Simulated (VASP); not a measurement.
A run of VASP 6.6.1:

File INCAR:

```
ALGO = Normal
EDIFF = 1E-6
ENCUT = 520
GGA = PE
ISIF = 2
ISMEAR = -1
LASPH = T
LCHARG = F
LREAL = F
LWAVE = F
NBANDS = 20
NELM = 60
PREC = Accurate
SIGMA = 0.02
```

File KPOINTS:

```
k-points
0
Gamma
  8 8 8
```

File POSCAR:

```
CdF2
1.0
   -0.0204487889      2.6871997778      2.6871997778
    2.6871997778     -0.0204487889      2.6871997778
    2.6871997778      2.6871997778     -0.0204487889
Cd F
1 2
Direct
    0.0000000000      0.0000000000      0.0000000000
    0.2503133687      0.2503133687      0.2503133687
    0.7496866313      0.7496866313      0.7496866313
```

Potentials or basis: VASP PAW PBE potentials, release 64 (Cd, F).

The run is started by

```bash
$ cat potpaw_PBE.64/Cd/POTCAR potpaw_PBE.64/F/POTCAR > POTCAR
$ mpirun -np 1 vasp_std > vasp.out
```

Hardware: 1 thread of AMD EPYC 9R45 96-Core Processor (Zen 5), with other jobs on the host.

Question: How long does it take, and how much memory?

Answer: Wall time 19 s on 1 thread of AMD EPYC 9R45 96-Core Processor (Zen 5), on a shared host, peak memory 0.15 GiB. Counts: scf iterations 14, k points 65.
